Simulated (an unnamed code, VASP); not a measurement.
B: VASP beside the unnamed code

```
B
1.0
     2.70889    0.00000    0.00000
    -1.35444    2.34597    0.00000
     0.00000    0.00000    7.27030
B
6
Direct
  0.33333 0.66667 0.00000
  0.66667 0.33333 0.50000
  0.33333 0.66667 0.37500
  0.66667 0.33333 0.87500
  0.00000 0.00000 0.62500
  0.00000 0.00000 0.12500
```

Alike in both runs: task single point; functional PBE; k mesh 6 × 6 × 4; occupations gaussian, width 0.1 eV; no spin polarisation.

|  | VASP | unnamed code |
| --- | --- | --- |
| version | VASP 6.6.1 | unnamed code |
| potentials or method | VASP PAW PBE potentials, release 64 (B), cutoff 500 eV | scalar-relativistic, plane waves, PAW |
| valence electrons in the cell | 18 | 18 |

The unnamed code gave:

- gap on the k mesh at the Fermi level (eV): none
- pressure (GPa): -9.9
- traceless stress, the component that is largest in VASP (GPa): -32.27
- rms of the force components (eV/Å): 0.339

Problem. What did VASP give for the same quantities?

Solution. gap on the k mesh at the Fermi level (eV): none; pressure (GPa): -9.9; traceless stress, the component that is largest in VASP (GPa): -32.33; rms of the force components (eV/Å): 0.338.

Atom by atom the forces differ by 0.001 eV/Å (rms over components). A gap of «none» marks a metal or a gap that the smearing closes.

The k mesh is coarse, so the values compare programs but aren't converged.

Cost of the runs:

|  | VASP | unnamed code |
| --- | --- | --- |
| wall time | not given | 1.3 s |
| run on | 1 core | 1 thread |
| processor | Intel Xeon 8259CL | Arm Neoverse V2 |
| launch command | `mpirun -np 1 vasp_std > vasp.out` | `dft run input.yaml --threads 1 --pin off --max-ram 2560MiB --backend cpu --events-out ev --progress --plain --runs-dir out` |

Each run was timed once on a shared host, so it is rough. A time includes anything else that the run computed. The unnamed code was a development build. These times show the scale of the cost.
